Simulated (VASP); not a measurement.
# Sr16HO2 in VASP: single point with LDA

Aim: the single point of Sr16HO2 with LDA.

All numbers are computed with VASP 6.6.1; they aren't measurements. Logs are shortened: lines on timing, memory, paths and dates and some standing lists are left out, and cuts for length are marked.

## Step 1: The cell of the first run

The cell holds a slab with vacuum, 19 atoms: a = 8.598 Å, b = 8.598 Å, c = 21.531 Å, α = 90.00°, β = 90.00°, γ = 60.00°.

## Step 2: Single point, LDA

INCAR

```
SYSTEM = Sr16HO2
PREC = Accurate
ENCUT = 520
EDIFF = 1E-6
ISMEAR = -1
SIGMA = 0.15
LREAL = .False.
LASPH = .True.
NELM = 120
ALGO = Normal
ISIF = 2
LWAVE = .False.
LCHARG = .True.
LELF = .True.
LVHAR = .True.
NBANDS = 102
GGA_COMPAT = .False.
NELMDL = -8
```

KPOINTS

```
Automatic mesh
0
Gamma
  2 2 1
  0 0 0
```

POSCAR

```
Sr16HO2
1.0
    8.5984180000      0.0000000000      0.0000000000
    4.2992090000      7.4464490000      0.0000000000
    0.0000000000      0.0000000000     21.5308690000
Sr O H
16 2 1
Direct
    0.0000000000      0.0000000000      0.0464449438
    0.4999989533      0.0000000000      0.0464449438
    0.0000011217      0.4999967098      0.0464449438
    0.5000000750      0.4999967098      0.0464449438
    0.1594245796      0.1888954050      0.1966618254
    0.7036209162      0.1403219172      0.1962809769
    0.1328467830      0.7004143854      0.2017289688
    0.6574486017      0.6400903303      0.1949247845
   -0.1827585591      0.3409544603      0.3607146558
    0.2827111213      0.3509323706      0.3622519834
   -0.1813054498      0.8759611460      0.3616946441
    0.3437717218      0.7990788630      0.3666085191
    0.0350474275     -0.0309946392      0.4884428956
    0.4636466957      0.0395356230      0.5097982808
    0.0263320926      0.5517260643      0.4978712192
    0.4401832302      0.5421510306      0.5085396228
    0.1414457934      0.7151059518      0.4299965784
    0.1633346920      0.6491147660      0.5774546304
    0.1638802563      0.6253450470      0.6217770402
```

Potentials or basis: VASP PAW LDA potentials, release 64 (Sr_sv, O, H).

Command:

```sh
cat potpaw_LDA.64/Sr_sv/POTCAR potpaw_LDA.64/O/POTCAR potpaw_LDA.64/H/POTCAR > POTCAR
mpirun -np 1 vasp_std > vasp.out
```

OUTCAR:

```text
SYSTEM = Sr16HO2
   PREC = Accurate
   ENCUT = 520
   EDIFF = 1E-6
   ISMEAR = -1
   LREAL = .False.
   LASPH = .True.
   NELM = 120
   ISIF = 2
   NELMDL = -8

 ion  position               nearest neighbor table
   1  0.000  0.000  0.046-   6 3.91   7 4.02   5 4.15   3 4.30   4 4.30   2 4.30   2 4.30   4 4.30
                             3 4.30
   2  0.500  0.000  0.046-   5 4.11   6 4.13   8 4.18   4 4.30   3 4.30   1 4.30   1 4.30   3 4.30
                             4 4.30
   3  0.000  0.500  0.046-   5 3.98   8 4.10   7 4.17   1 4.30   2 4.30   4 4.30   4 4.30   2 4.30
                             1 4.30
   4  0.500  0.500  0.046-   8 3.89   6 4.20   2 4.30   1 4.30   3 4.30   3 4.30   1 4.30   2 4.30
                             7 4.32
   5  0.159  0.189  0.197-   3 3.98   2 4.11   8 4.12   6 4.14   1 4.15  10 4.15   7 4.29   7 4.32
                             9 4.36   6 4.49   8 4.52  12 4.67
   6  0.704  0.140  0.196-   7 3.74   1 3.91  11 4.07   8 4.11   2 4.13   5 4.14   4 4.20   9 4.26
                             5 4.49   8 4.51  10 4.75   7 4.86
   7  0.133  0.700  0.202-   6 3.74   1 4.02  11 4.17   3 4.17  12 4.26   8 4.28   5 4.29   5 4.32
                             4 4.32  10 4.33   8 4.37   6 4.86
   8  0.657  0.640  0.195-   4 3.89   3 4.10   6 4.11   5 4.12   2 4.18   9 4.21   7 4.28   7 4.37
                            12 4.37   6 4.51   5 4.52  11 4.66
   9  0.817  0.341  0.361-  13 3.91  11 3.99  12 4.01  10 4.05   8 4.21  16 4.25   6 4.26  15 4.30
                             5 4.36  10 4.55  12 4.60  11 4.61
  10  0.283  0.351  0.362-  17 3.10  15 3.54  14 3.94   9 4.05  16 4.08  12 4.14   5 4.15  11 4.28
                             7 4.33  11 4.37  12 4.51   9 4.55   6 4.75
  11  0.819  0.876  0.362-  17 2.82  13 3.61  15 3.82   9 3.99   6 4.07  14 4.14   7 4.17  12 4.22
                            10 4.28  10 4.37  12 4.45   9 4.61   8 4.66
  12  0.344  0.799  0.367-  17 2.58  13 3.49  16 3.62   9 4.01  14 4.12  10 4.14  11 4.22   7 4.26
                             8 4.37  11 4.45  10 4.51   9 4.60   5 4.67  15 5.08
  13  0.035  0.969  0.488-  17 2.28  18 3.07  12 3.49  16 3.61  11 3.61  15 3.63   9 3.91  14 4.05
                            14 4.66  15 4.98  16 5.04
  14  0.464  0.040  0.510-  10 3.94  13 4.05  12 4.12  15 4.13  11 4.14  16 4.22  16 4.38  15 4.56
                            13 4.66
  15  0.026  0.552  0.498-  18 2.45  17 2.55  16 3.53  10 3.54  13 3.63  11 3.82  14 4.13   9 4.30
                            14 4.56  13 4.98  12 5.08  16 5.09
  16  0.440  0.542  0.509-  18 2.55  17 2.80  15 3.53  13 3.61  12 3.62  10 4.08  14 4.22   9 4.25
                            14 4.38  13 5.04  15 5.09
  17  0.141  0.715  0.430-  13 2.28  15 2.55  12 2.58  16 2.80  11 2.82  10 3.10
  18  0.163  0.649  0.577-  19 0.98  15 2.45  16 2.55  13 3.07
  19  0.164  0.625  0.622-  18 0.98

  LATTYP: Found a hexagonal cell.
 ALAT       =     8.5984185020
 C/A-ratio  =     2.5040499012

  Lattice vectors:

 A1 = (  -4.2992090000,  -7.4464490000,   0.0000000000)
 A2 = (   8.5984180000,   0.0000000000,   0.0000000000)
 A3 = (   0.0000000000,   0.0000000000,  21.5308690000)

Analysis of symmetry for initial positions (statically):
=====================================================================
 Subroutine PRICEL returns:
 Original cell was already a primitive cell.

 Routine SETGRP: Setting up the symmetry group for a
 hexagonal supercell.

 Subroutine GETGRP returns: Found  1 space group operations
 (whereof  1 operations were pure point group operations)
 out of a pool of 24 trial point group operations.

The static configuration has the point symmetry C_1 .

Analysis of symmetry for dynamics (positions and initial velocities):
=====================================================================
 Subroutine PRICEL returns:
 Original cell was already a primitive cell.

 Routine SETGRP: Setting up the symmetry group for a
 hexagonal supercell.

 Subroutine GETGRP returns: Found  1 space group operations
 (whereof  1 operations were pure point group operations)
 out of a pool of 24 trial point group operations.

The dynamic configuration has the point symmetry C_1 .

 Subroutine INISYM returns: Found  1 space group operations
 (whereof  1 operations are pure point group operations),
 and found     1 'primitive' translations

----------------------------------------------------------------------------------------

                                     Primitive cell

  volume of cell :    1378.5716

  direct lattice vectors                    reciprocal lattice vectors
     8.598418000  0.000000000  0.000000000     0.116300464 -0.067146099  0.000000000
     4.299209000  7.446449000  0.000000000     0.000000000  0.134292198  0.000000000
     0.000000000  0.000000000 21.530869000     0.000000000  0.000000000  0.046444944

  length of vectors
     8.598418000  8.598418502 21.530869000     0.134292205  0.134292198  0.046444944

  position of ions in fractional coordinates (direct lattice)
     0.000000000  0.000000000  0.046444944
     0.499998953  0.000000000  0.046444944
     0.000001122  0.499996710  0.046444944
     0.500000075  0.499996710  0.046444944
     0.159424580  0.188895405  0.196661825
     0.703620916  0.140321917  0.196280977
[... 11 lines left out ...]
     0.163334692  0.649114766  0.577454630
     0.163880256  0.625345047  0.621777040

  ion indices of the primitive-cell ions
   primitive index   ion index
                 1           1
                 2           2
                 3           3
                 4           4
                 5           5
                 6           6
[... 11 lines left out ...]
                18          18
                19          19

----------------------------------------------------------------------------------------

 KPOINTS: Automatic mesh

Automatic generation of k-mesh.
 Grid dimensions read from file:
 generate k-points for:    2    2    1

 Generating k-lattice:

  Cartesian coordinates                     Fractional coordinates (reciprocal lattice)
     0.058150232 -0.033573049  0.000000000     0.500000000  0.000000000  0.000000000
     0.000000000  0.067146099  0.000000000     0.000000000  0.500000000  0.000000000
     0.000000000  0.000000000  0.046444944     0.000000000  0.000000000  1.000000000

  Length of vectors
     0.067146103  0.067146099  0.046444944

  Shift w.r.t. Gamma in fractional coordinates (k-lattice)
     0.000000000  0.000000000  0.000000000

 Subroutine IBZKPT returns following result:
 ===========================================

 Found      4 irreducible k-points:

 Following reciprocal coordinates:
            Coordinates               Weight
  0.000000  0.000000  0.000000      1.000000
  0.500000  0.000000  0.000000      1.000000
  0.500000  0.500000  0.000000      1.000000
  0.000000  0.500000  0.000000      1.000000
   k-points           NKPTS =      4   k-points in BZ     NKDIM =      4   number of bands    NBANDS=    102
   number of dos      NEDOS =    301   number of ions     NIONS =     19
   total plane-waves  NPLWV = 655360
   dimension x,y,z NGX =    64 NGY =   64 NGZ =  160
   dimension x,y,z NGXF=   128 NGYF=  128 NGZF=  320
   ions per type =              16   2   1
   NGX,Y,Z   is equivalent  to a cutoff of  12.37, 12.37, 12.35 a.u.
   NGXF,Y,Z  is equivalent  to a cutoff of  24.75, 24.75, 24.71 a.u.
 SYSTEM =  Sr16HO2
   PREC   = accura    normal or accurate (medium, high low for compatibility)
   ISTART =      0    job   : 0-new  1-cont  2-samecut
   ICHARG =      2    charge: 1-file 2-atom 10-const
   ISPIN  =      1    spin polarized calculation?
   LNONCOLLINEAR =      F non collinear calculations
   LSORBIT =      F    spin-orbit coupling
   LASPH  =      T    aspherical Exc in radial PAW
   ENCUT  =  520.0 eV  38.22 Ry    6.18 a.u.  15.99 15.99 40.03*2*pi/ulx,y,z
   NELM   =    120;   NELMIN=  2; NELMDL= -8     # of ELM steps
   EDIFF  = 0.1E-05   stopping-criterion for ELM
   LREAL  =      F    real-space projection
   EDIFFG = 0.1E-04   stopping-criterion for IOM
   NSW    =      0    number of steps for IOM
   IBRION =     -1    ionic relax: 0-MD 1-quasi-New 2-CG
   NFREE  =      0    steps in history (QN), initial steepest desc. (CG)
   ISIF   =      2    stress and relaxation
   ISYM   =      2    0-nonsym 1-usesym 2-fastsym
   POTIM  = 0.5000    time-step for ionic-motion
   TEBEG  =    0.0;   TEEND  =   0.0 temperature during run
   PSTRESS=    0.0 pullay stress
   NELECT =     173.0000    total number of electrons
   NUPDOWN=      -1.0000    fix difference up-down
   EMIN   =  10.00;   EMAX   =-10.00  energy-range for DOS
   EFERMI =   0.00;   METHOD = LEGACY
   ISMEAR =    -1;   SIGMA  =   0.15  broadening in eV -4-tet -1-fermi 0-gaus
   EFERMI_NEDOS =   21; number of points for ismear=-14 and -15
   IALGO  =     38    algorithm
   IMIX   =      4    mixing-type and parameters
     AMIX     =   0.40;   BMIX     =  1.00
     AMIX_MAG =   1.60;   BMIX_MAG =  1.00
  volume/ion in A,a.u.               =      72.56       489.63
  Fermi-wavevector in a.u.,A,eV,Ry     =   0.819622  1.548862  9.140131  0.671781
  Thomas-Fermi vector in A             =   1.930460
   LORBIT       =      0    0 simple, 1 ext, 2 COOP (PROOUT), +10 PAW based schemes
   GGA     = CA    functional components
   LHFCALC =     F    Hartree Fock is set to
   AEXX    =    0.0000 exact exchange contribution
   IVDW    =     0    specifies the selected vdW correction
   LEPSILON=     F    determine dielectric tensor
   LRPA    =     F    only Hartree local field effects (RPA)
 non-spin polarized calculation
  energy-cutoff  :      520.00
  volume of cell :     1378.57
 maximum number of plane-waves:     37100
 NGX is ok and might be reduce to    64
   NGX = 31   NGY = 31   NGZ = 81

 number of electron     173.0000004 magnetization

 Free energy of the ion-electron system (eV)
  ---------------------------------------------------
  ext. energy  EPLUGINS =         0.00000000
  ---------------------------------------------------
  free energy    TOTEN  =       -51.21458698 eV

  energy without entropy =      -49.79541451  energy(sigma->0) =      -50.50500074

 E-fermi :   0.0522     XC(G=0):  -5.5056

 val. band max:       -0.0031736425   @ k =   0.5000   0.0000   0.0000
 cond. band min:       0.2173470773   @ k =   0.0000   0.0000   0.0000
 fundamental gap:      0.2205207199
 Fermi energy:         0.0522469318

 k-point     1 :       0.0000    0.0000    0.0000
  band No.  band energies     occupation
      1     -36.7135      2.00000
      2     -36.7075      2.00000
      3     -36.6763      2.00000
      4     -36.6613      2.00000
      5     -36.6343      2.00000
      6     -36.3949      2.00000
[... 90 lines left out ...]
     97       0.6072      0.04825
     98       0.7019      0.02597

 k-point     2 :       0.5000    0.0000    0.0000
  band No.  band energies     occupation
      1     -36.7131      2.00000
      2     -36.7074      2.00000
      3     -36.6766      2.00000
      4     -36.6613      2.00000
      5     -36.6345      2.00000
      6     -36.3949      2.00000
[... 90 lines left out ...]
     97       0.6744      0.03111
     98       0.7211      0.02288

 k-point     3 :       0.5000    0.5000    0.0000
  band No.  band energies     occupation
      1     -36.7123      2.00000
      2     -36.7085      2.00000
      3     -36.6764      2.00000
      4     -36.6613      2.00000
      5     -36.6345      2.00000
      6     -36.3949      2.00000
[... 90 lines left out ...]
     97       0.7267      0.02205
     98       0.7483      0.01912

 k-point     4 :       0.0000    0.5000    0.0000
  band No.  band energies     occupation
      1     -36.7122      2.00000
      2     -36.7086      2.00000
      3     -36.6764      2.00000
      4     -36.6613      2.00000
      5     -36.6345      2.00000
      6     -36.3949      2.00000
[... 90 lines left out ...]
     97       0.6892      0.02823
     98       0.7516      0.01871
 [bands above 98 left out]

------------------------ aborting loop because EDIFF is reached ----------------------------------------

  FORCE on cell =-STRESS in cart. coord.  units (eV):
  Direction    XX          YY          ZZ          XY          YZ          ZX
  --------------------------------------------------------------------------------------
  -------------------------------------------------------------------------------------
  Total      -10.0752944     -6.6070770     -2.2735871     -1.0707524      0.7023225      0.3561209
  in kB      -11.7095174     -7.6787516     -2.6423652     -1.2444295      0.8162399      0.4138841
  external PRESSURE =      -7.3435447 kB  Pullay stress =       0.0000000 kB

 VOLUME and BASIS-vectors are now :
 -----------------------------------------------------------------------------
  energy-cutoff  :      520.00
  volume of cell :     1378.57
      direct lattice vectors                 reciprocal lattice vectors
     8.598418000  0.000000000  0.000000000     0.116300464 -0.067146099  0.000000000
     4.299209000  7.446449000  0.000000000     0.000000000  0.134292198  0.000000000
     0.000000000  0.000000000 21.530869000     0.000000000  0.000000000  0.046444944

 POSITION                                       TOTAL-FORCE (eV/Angst)
 -----------------------------------------------------------------------------------
      0.00000      0.00000      1.00000         0.098201      0.023222     -0.098618
      4.29920      0.00000      1.00000         0.017192     -0.043603      0.035255
      2.14960      3.72320      1.00000        -0.009187      0.078882     -0.028993
      6.44880      3.72320      1.00000        -0.123314     -0.059591     -0.016242
      2.18290      1.40660      4.23430         0.049745     -0.253492      0.196436
      6.65330      1.04490      4.22610        -0.478952      0.437361      0.133422
[... 11 lines left out ...]
      4.19510      4.83360     12.43310         0.228447     -0.191126     -1.224541
      4.09760      4.65660     13.38740         0.062229      0.156653     -0.092958
 -----------------------------------------------------------------------------------
    total drift:                                0.000202      0.000004     -0.000997

  FREE ENERGIE OF THE ION-ELECTRON SYSTEM (eV)
  ---------------------------------------------------
  free  energy   TOTEN  =       -51.2145869777 eV

  energy  without entropy=      -49.7954145102  energy(sigma->0) =      -50.50500074
```

It took 57 min on 1 thread of Intel Xeon 8259CL, shared host; peak memory 1.1 GiB.

Results:

```yaml
Free_energy: -51.2146 eV
Largest_force: 1.260 eV/Å
Band_gap_on_the_k_mesh: zero (an odd number of electrons rules out a gap without spin polarisation)
```

Forces on the atoms (eV/Å):
```
Sr   0.098  0.023 -0.099
Sr   0.017 -0.044  0.035
Sr  -0.009  0.079 -0.029
Sr  -0.123 -0.060 -0.016
Sr   0.050 -0.253  0.196
Sr  -0.479  0.437  0.133
Sr   0.223 -0.464 -0.031
Sr   0.187  0.319  0.266
Sr   0.058  0.106 -0.220
Sr   0.458  0.111 -0.361
Sr   0.037 -0.505 -0.079
Sr  -0.400  0.142 -0.426
Sr  -0.271  0.242  0.976
Sr   0.242 -0.218 -0.084
Sr  -0.037  0.491  0.481
Sr  -0.380  0.022  0.424
O    0.038 -0.393  0.150
O    0.228 -0.191 -1.225
H    0.062  0.157 -0.093
```

Caveat: the k points lie up to 0.42 Å⁻¹ apart, too coarse for converged energies and pressures of a metal; the atoms stand as in a frame of molecular dynamics; there is no dipole correction, which matters where the two faces differ.

The gap in the log of VASP goes by the Fermi energy; the results here count the filled bands.